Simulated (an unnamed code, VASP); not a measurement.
# Br in VASP and in the unnamed code

The input POSCAR:

```
Br
1.0
    3.6477160410      0.0000000000      0.0000000000
   -1.8238580205      3.1590147573      0.0000000000
    0.0000000000      0.0000000000     11.7646041924
Br
4
Direct
    0.0000000000      0.0000000000      0.0000000000
    0.0000000000      0.0000000000      0.5000000000
    0.3333333333      0.6666666667      0.7500000000
    0.6666666667      0.3333333333      0.2500000000
```

The input INCAR.step1:

```
PREC     = Accurate       # precision mode
ENCUT    = 520            # plane-wave cutoff, eV
ISMEAR   = 0              # smearing method
SIGMA    = 0.1            # smearing width, eV
LREAL    = False          # projectors in reciprocal space
LASPH    = True           # aspherical terms in the spheres
NELM     = 80             # most SCF steps
NBANDS   = 22             # bands
GGA      = PE             # functional
ALGO     = Normal         # electronic algorithm
EDIFF    = 1E-4           # SCF threshold, eV
LWAVE    = True           # write WAVECAR
LCHARG   = False          # write CHGCAR
```

INCAR.step2

```
PREC     = Accurate       # precision mode
ENCUT    = 520            # plane-wave cutoff, eV
EDIFF    = 1E-6           # SCF threshold, eV
ISMEAR   = 0              # smearing method
SIGMA    = 0.1            # smearing width, eV
LREAL    = False          # projectors in reciprocal space
LASPH    = True           # aspherical terms in the spheres
NELM     = 80             # most SCF steps
ALGO     = Normal         # electronic algorithm
ISIF     = 2              # what is computed and relaxed
LWAVE    = False          # write WAVECAR
LCHARG   = False          # write CHGCAR
METAGGA  = R2SCAN         # meta-GGA
LMIXTAU  = True         
NBANDS   = 22             # bands
ISTART   = 1
```

KPOINTS

```
Automatic mesh
0
Gamma
  6 6 2
```

Input for the unnamed code:

```yaml
crystal:
  lattice:
    - [3.647716041, 0.0, 0.0]
    - [-1.8238580205, 3.1590147573, 0.0]
    - [0.0, 0.0, 11.7646041924]
  atoms:
    - { symbol: Br, position: [0.0, 0.0, 0.0] }
    - { symbol: Br, position: [0.0, 0.0, 0.5] }
    - { symbol: Br, position: [0.3333333333, 0.6666666667, 0.75] }
    - { symbol: Br, position: [0.6666666667, 0.3333333333, 0.25] }
basis:
  ecutwfc: 500
kpoints:
  mp_grid: { grid: [6, 6, 2] }
hamiltonian:
  xc: r2scan
scf:
  occupations: { method: gaussian, width: 0.1 }
  lower_state_search: "off"
output:
  forces: true
  stress: true
  eigenvalues: true
```

Alike in both runs: task single point; functional r2SCAN; k mesh 6 × 6 × 2; occupations gaussian, width 0.1 eV; no spin polarisation.

|  | VASP | unnamed code |
| --- | --- | --- |
| version | VASP 6.6.1 | unnamed code |
| potentials or method | VASP PAW PBE potentials, release 64 (Br) | scalar-relativistic, plane waves, PAW |
| plane-wave cutoff (eV) | 520 | 500 |
| valence electrons in the cell | 28 | 28 |

|  | VASP | unnamed code | unnamed code less VASP |
| --- | --- | --- | --- |
| gap on the k mesh at the Fermi level (eV) | none | none | - |
| pressure (GPa) | -4.2 | -4.1 | +0.01 |
| traceless stress, the component that is largest in VASP (GPa) | -0.30 | -0.30 | -0.001 |

VASP's potentials were made for PBE, not for r2SCAN. A gap of «none» marks a metal or a gap that the smearing closes.
